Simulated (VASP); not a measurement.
# LiMg3 (Pm-3m) in VASP: single point with LDA

Aim: the single point of LiMg3 with LDA.

Everything below comes from runs of VASP 6.6.1. Logs are shortened: lines on timing, memory, paths and dates and some standing lists are left out, and cuts for length are marked.

## 1. The cell of the first run

The structure is cubic, space group Pm-3m (No. 221). Conventional cell: a = 4.411 Å, b = 4.411 Å, c = 4.411 Å, α = 90.00°, β = 90.00°, γ = 90.00°. Li (site symmetry m-3m) has 12 Mg at 3.12 Å within 4.1 Å. Within 4.1 Å of Mg (site symmetry 4/mmm) lie 4 Li at 3.12 Å and 8 Mg at 3.12 Å.

## 2. Single point, LDA

INCAR reads:

```
ALGO = Normal
EDIFF = 1E-6
ENCUT = 750
GGA_COMPAT = F
ISIF = 2
ISMEAR = -1
LASPH = T
LCHARG = F
LREAL = F
LWAVE = F
NBANDS = 12
NELM = 120
PREC = Accurate
SIGMA = 0.1
```

KPOINTS reads:

```
k-points
0
Gamma
  5 5 5
```

POSCAR reads:

```
LiMg3
1.0
    4.4110690000      0.0000000000      0.0000000000
    0.0000000000      4.4110690000      0.0000000000
    0.0000000000      0.0000000000      4.4110690000
Li Mg
1 3
Direct
    0.0000000000      0.0000000000      0.0000000000
    0.5000000000      0.5000000000      0.0000000000
    0.5000000000      0.0000000000      0.5000000000
    0.0000000000      0.5000000000      0.5000000000
```

Potentials or basis: VASP PAW LDA potentials, release 64 (Li_sv, Mg).

On the command line:

```
> cat potpaw_LDA.64/Li_sv/POTCAR potpaw_LDA.64/Mg/POTCAR > POTCAR
> mpirun -np 1 vasp_std > vasp.out
```

OUTCAR:

```text
EDIFF = 1E-6
   ENCUT = 750
   ISIF = 2
   ISMEAR = -1
   LASPH = T
   LREAL = F
   NELM = 120
   PREC = Accurate

 ion  position               nearest neighbor table
   1  0.000  0.000  0.000-   2 3.12   3 3.12   4 3.12   3 3.12   4 3.12   2 3.12   4 3.12   4 3.12
                             2 3.12   3 3.12   3 3.12   2 3.12
   2  0.500  0.500  0.000-   1 3.12   3 3.12   4 3.12   3 3.12   4 3.12   1 3.12   3 3.12   3 3.12
                             1 3.12   4 3.12   4 3.12   1 3.12
   3  0.500  0.000  0.500-   1 3.12   2 3.12   4 3.12   1 3.12   2 3.12   2 3.12   4 3.12   2 3.12
                             1 3.12   4 3.12   1 3.12   4 3.12
   4  0.000  0.500  0.500-   1 3.12   2 3.12   3 3.12   1 3.12   2 3.12   1 3.12   3 3.12   1 3.12
                             2 3.12   3 3.12   2 3.12   3 3.12

  LATTYP: Found a simple cubic cell.
 ALAT       =     4.4110690000

  Lattice vectors:

 A1 = (   4.4110690000,   0.0000000000,   0.0000000000)
 A2 = (   0.0000000000,   4.4110690000,   0.0000000000)
 A3 = (   0.0000000000,   0.0000000000,   4.4110690000)

Analysis of symmetry for initial positions (statically):
=====================================================================
 Subroutine PRICEL returns:
 Original cell was already a primitive cell.

 Routine SETGRP: Setting up the symmetry group for a
 simple cubic supercell.

 Subroutine GETGRP returns: Found 48 space group operations
 (whereof 48 operations were pure point group operations)
 out of a pool of 48 trial point group operations.

The static configuration has the point symmetry O_h .

Analysis of symmetry for dynamics (positions and initial velocities):
=====================================================================
 Subroutine PRICEL returns:
 Original cell was already a primitive cell.

 Routine SETGRP: Setting up the symmetry group for a
 simple cubic supercell.

 Subroutine GETGRP returns: Found 48 space group operations
 (whereof 48 operations were pure point group operations)
 out of a pool of 48 trial point group operations.

The dynamic configuration has the point symmetry O_h .

 Subroutine INISYM returns: Found 48 space group operations
 (whereof 48 operations are pure point group operations),
 and found     1 'primitive' translations

----------------------------------------------------------------------------------------

                                     Primitive cell

  volume of cell :      85.8285

  direct lattice vectors                    reciprocal lattice vectors
     4.411069000  0.000000000  0.000000000     0.226702416  0.000000000  0.000000000
     0.000000000  4.411069000  0.000000000     0.000000000  0.226702416  0.000000000
     0.000000000  0.000000000  4.411069000     0.000000000  0.000000000  0.226702416

  length of vectors
     4.411069000  4.411069000  4.411069000     0.226702416  0.226702416  0.226702416

  position of ions in fractional coordinates (direct lattice)
     0.000000000  0.000000000  0.000000000
     0.500000000  0.500000000  0.000000000
     0.500000000  0.000000000  0.500000000
     0.000000000  0.500000000  0.500000000

  ion indices of the primitive-cell ions
   primitive index   ion index
                 1           1
                 2           2
                 3           3
                 4           4

----------------------------------------------------------------------------------------

 KPOINTS: k-points

Automatic generation of k-mesh.
 Grid dimensions read from file:
 generate k-points for:    5    5    5

 Generating k-lattice:

  Cartesian coordinates                     Fractional coordinates (reciprocal lattice)
     0.045340483  0.000000000  0.000000000     0.200000000  0.000000000  0.000000000
     0.000000000  0.045340483  0.000000000     0.000000000  0.200000000  0.000000000
     0.000000000  0.000000000  0.045340483     0.000000000  0.000000000  0.200000000

  Length of vectors
     0.045340483  0.045340483  0.045340483

  Shift w.r.t. Gamma in fractional coordinates (k-lattice)
     0.000000000  0.000000000  0.000000000

 Subroutine IBZKPT returns following result:
 ===========================================

 Found     10 irreducible k-points:

 Following reciprocal coordinates:
            Coordinates               Weight
  0.000000  0.000000  0.000000      1.000000
  0.200000  0.000000  0.000000      6.000000
  0.400000  0.000000  0.000000      6.000000
  0.200000  0.200000  0.000000     12.000000
  0.400000  0.200000  0.000000     24.000000
  0.400000  0.400000  0.000000     12.000000
  0.200000  0.200000  0.200000      8.000000
  0.400000  0.200000  0.200000     24.000000
  0.400000  0.400000  0.200000     24.000000
  0.400000  0.400000  0.400000      8.000000
   k-points           NKPTS =     10   k-points in BZ     NKDIM =     10   number of bands    NBANDS=     12
   number of dos      NEDOS =    301   number of ions     NIONS =      4
   total plane-waves  NPLWV =  64000
   dimension x,y,z NGX =    40 NGY =   40 NGZ =   40
   dimension x,y,z NGXF=    80 NGYF=   80 NGZF=   80
   ions per type =               1   3
   NGX,Y,Z   is equivalent  to a cutoff of  15.08, 15.08, 15.08 a.u.
   NGXF,Y,Z  is equivalent  to a cutoff of  30.15, 30.15, 30.15 a.u.
 SYSTEM =  unknown system
   PREC   = accura    normal or accurate (medium, high low for compatibility)
   ISTART =      0    job   : 0-new  1-cont  2-samecut
   ICHARG =      2    charge: 1-file 2-atom 10-const
   ISPIN  =      1    spin polarized calculation?
   LNONCOLLINEAR =      F non collinear calculations
   LSORBIT =      F    spin-orbit coupling
   LASPH  =      T    aspherical Exc in radial PAW
   ENCUT  =  750.0 eV  55.12 Ry    7.42 a.u.   9.85  9.85  9.85*2*pi/ulx,y,z
   NELM   =    120;   NELMIN=  2; NELMDL= -5     # of ELM steps
   EDIFF  = 0.1E-05   stopping-criterion for ELM
   LREAL  =      F    real-space projection
   EDIFFG = 0.1E-04   stopping-criterion for IOM
   NSW    =      0    number of steps for IOM
   IBRION =     -1    ionic relax: 0-MD 1-quasi-New 2-CG
   NFREE  =      0    steps in history (QN), initial steepest desc. (CG)
   ISIF   =      2    stress and relaxation
   ISYM   =      2    0-nonsym 1-usesym 2-fastsym
   POTIM  = 0.5000    time-step for ionic-motion
   TEBEG  =    0.0;   TEEND  =   0.0 temperature during run
   PSTRESS=    0.0 pullay stress
   NELECT =       9.0000    total number of electrons
   NUPDOWN=      -1.0000    fix difference up-down
   EMIN   =  10.00;   EMAX   =-10.00  energy-range for DOS
   EFERMI =   0.00;   METHOD = LEGACY
   ISMEAR =    -1;   SIGMA  =   0.10  broadening in eV -4-tet -1-fermi 0-gaus
   EFERMI_NEDOS =   21; number of points for ismear=-14 and -15
   IALGO  =     38    algorithm
   IMIX   =      4    mixing-type and parameters
     AMIX     =   0.40;   BMIX     =  1.00
     AMIX_MAG =   1.60;   BMIX_MAG =  1.00
  volume/ion in A,a.u.               =      21.46       144.80
  Fermi-wavevector in a.u.,A,eV,Ry     =   0.771990  1.458850  8.108650  0.595969
  Thomas-Fermi vector in A             =   1.873526
   LORBIT       =      0    0 simple, 1 ext, 2 COOP (PROOUT), +10 PAW based schemes
   GGA     = CA    functional components
   LHFCALC =     F    Hartree Fock is set to
   AEXX    =    0.0000 exact exchange contribution
   IVDW    =     0    specifies the selected vdW correction
   LEPSILON=     F    determine dielectric tensor
   LRPA    =     F    only Hartree local field effects (RPA)
 non-spin polarized calculation
  energy-cutoff  :      750.00
  volume of cell :       85.83
 maximum number of plane-waves:      4016
 NGX is ok and might be reduce to    40

 number of electron       8.9999997 magnetization

 Free energy of the ion-electron system (eV)
  ---------------------------------------------------
  ext. energy  EPLUGINS =         0.00000000
  ---------------------------------------------------
  free energy    TOTEN  =        -7.67637901 eV

  energy without entropy =       -7.63301012  energy(sigma->0) =       -7.65469457

 E-fermi :   2.0059     XC(G=0):  -8.4684

 val. band max:        1.8127784329   @ k =   0.4000   0.2000   0.2000
 cond. band min:       2.0785446683   @ k =   0.4000   0.4000   0.4000
 fundamental gap:      0.2657662354
 Fermi energy:         2.0059026162

 k-point     1 :       0.0000    0.0000    0.0000
  band No.  band energies     occupation
      1     -43.2718      2.00000
      2      -4.2423      2.00000
      3       2.3797      0.04651
      4       2.3797      0.04651
      5       2.3797      0.04651
      6       3.6445      0.00000
      7       3.6445      0.00000
      8       4.3120      0.00000
      9       9.2589      0.00000
     10       9.2591      0.00000
     11       9.2609      0.00000
     12       9.4777      0.00000

 k-point     2 :       0.2000    0.0000    0.0000
  band No.  band energies     occupation
      1     -43.2718      2.00000
      2      -3.9554      2.00000
      3       0.4495      2.00000
      4       2.6606      0.00286
      5       2.6606      0.00286
      6       3.9363      0.00000
      7       4.2330      0.00000
      8       6.3002      0.00000
      9       6.8937      0.00000
     10       6.8937      0.00000
     11       8.4159      0.00000
     12       8.7990      0.00000

 k-point     3 :       0.4000    0.0000    0.0000
  band No.  band energies     occupation
      1     -43.2717      2.00000
      2      -3.1429      2.00000
      3      -1.4587      2.00000
      4       3.5034      0.00000
      5       3.5034      0.00000
      6       4.4787      0.00000
      7       4.7243      0.00000
      8       4.9192      0.00000
      9       4.9192      0.00000
     10       6.6427      0.00000
     11       7.9334      0.00000
     12       9.8394      0.00000
[... 76 lines left out ...]
 k-point     9 :       0.4000    0.4000    0.2000
  band No.  band energies     occupation
      1     -43.2717      2.00000
      2      -1.7081      2.00000
      3      -0.3238      2.00000
      4       0.0399      2.00000
      5       1.3564      1.99698
      6       2.8259      0.00055
      7       4.1049      0.00000
      8       4.4099      0.00000
      9       5.7485      0.00000
     10       8.6342      0.00000
     11       9.8065      0.00000
     12      10.0833      0.00000

 k-point    10 :       0.4000    0.4000    0.4000
  band No.  band energies     occupation
      1     -43.2716      2.00000
      2      -0.8537      2.00000
      3       0.5703      2.00000
      4       0.5703      2.00000
      5       0.7335      1.99999
      6       2.0785      0.65196
      7       2.0785      0.65196
      8       2.8621      0.00038
      9       4.2156      0.00000
     10      11.9437      0.00000
     11      12.0496      0.00000
     12      12.0496      0.00000

------------------------ aborting loop because EDIFF is reached ----------------------------------------

  FORCE on cell =-STRESS in cart. coord.  units (eV):
  Direction    XX          YY          ZZ          XY          YZ          ZX
  --------------------------------------------------------------------------------------
  -------------------------------------------------------------------------------------
  Total       -0.8261887     -0.8261887     -0.8261887      0.0000000      0.0000000      0.0000000
  in kB      -15.4226251    -15.4226251    -15.4226251      0.0000000      0.0000000      0.0000000
  external PRESSURE =     -15.4226251 kB  Pullay stress =       0.0000000 kB

 VOLUME and BASIS-vectors are now :
 -----------------------------------------------------------------------------
  energy-cutoff  :      750.00
  volume of cell :       85.83
      direct lattice vectors                 reciprocal lattice vectors
     4.411069000  0.000000000  0.000000000     0.226702416  0.000000000  0.000000000
     0.000000000  4.411069000  0.000000000     0.000000000  0.226702416  0.000000000
     0.000000000  0.000000000  4.411069000     0.000000000  0.000000000  0.226702416

 POSITION                                       TOTAL-FORCE (eV/Angst)
 -----------------------------------------------------------------------------------
      0.00000      0.00000      0.00000         0.000000      0.000000      0.000000
      2.20553      2.20553      0.00000         0.000000      0.000000      0.000000
      2.20553      0.00000      2.20553         0.000000      0.000000      0.000000
      0.00000      2.20553      2.20553         0.000000      0.000000      0.000000
 -----------------------------------------------------------------------------------
    total drift:                               -0.000000     -0.000000      0.000000

  FREE ENERGIE OF THE ION-ELECTRON SYSTEM (eV)
  ---------------------------------------------------
  free  energy   TOTEN  =        -7.6763790072 eV

  energy  without entropy=       -7.6330101234  energy(sigma->0) =       -7.65469457
```

It took 34 s on 1 thread of Intel Xeon 8481C, shared host; peak memory 0.2 GiB.

Results:

```
Free energy            : -7.6764 eV
Pressure               : -1.5 GPa
Band gap on the k mesh : zero (an odd number of electrons rules out a gap without spin polarisation)
```

Levels at points of the mesh, in eV from the Fermi level:
| k point | band 1 | band 2 | band 3 | band 4 | band 5 | band 6 | band 7 | band 8 | band 9 |
| --- | --- | --- | --- | --- | --- | --- | --- | --- | --- |
| (0.00, 0.00, 0.00) | -45.28 | -6.25 | 0.37 | 0.37 | 0.37 | 1.64 | 1.64 | 2.31 | 7.25 |

The gap in the log of VASP goes by the Fermi energy; the results here count the filled bands.